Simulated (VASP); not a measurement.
Wanted: the native input for a VASP 6.6.1 run.

```
Task                   : single point
Functional             : PBE
Potentials or basis    : VASP PAW PBE potentials, release 64 (Mg, S)
Cutoff                 : 600 eV
k mesh                 : 8 × 8 × 6
Occupations            : gaussian, width 0.02 eV
Spin                   : no spin polarisation
Dipole correction      : no
Further INCAR settings : ALGO = Normal; EDIFF = 1e-06; NBANDS = 16
```

The structure of MgS lies in POSCAR:

```
MgS
1.0
    3.9414296000      0.0000000000      0.0000000000
    0.0000000000      3.9414296000      0.0000000000
    0.0000000000      0.0000000000      5.0486545459
Mg S
2 2
Direct
    0.0000000000      0.0000000000      0.0000000000
    0.5000000000      0.5000000000      0.5000000000
    0.5000000000      0.5000000000      0.0000000000
    0.0000000000      0.0000000000      0.5000000000
```

One way to write it, as run:

INCAR

```
SYSTEM = MgS
ALGO = Normal ; EDIFF = 1E-6
ENCUT = 600 ; GGA = PE
GGA_COMPAT = .FALSE. ; ISIF = 2
ISMEAR = 0 ; LASPH = .TRUE.
LCHARG = .FALSE. ; LREAL = .FALSE.
LWAVE = .FALSE. ; NBANDS = 16
NELM = 120 ; PREC = Accurate
SIGMA = 0.02
```

KPOINTS

```
k-points
0
G
  8 8 6
  0 0 0
```

Potentials or basis: VASP PAW PBE potentials, release 64 (Mg, S).

The run is started by

```console
$ cat potpaw_PBE.64/Mg/POTCAR potpaw_PBE.64/S/POTCAR > POTCAR
$ mpirun -np 1 vasp_std > vasp.out
```

Results of the run:

```yaml
Pressure: -4.6 GPa
Band_gap_on_the_k_mesh: 2.24 eV
```

Caveat: the stress differs along the axes, from -7 to -0 GPa.

Run time: 55 s on 1 thread of Intel(R) Xeon(R) Processor (Emerald Rapids), on a shared host, peak memory 0.24 GiB.
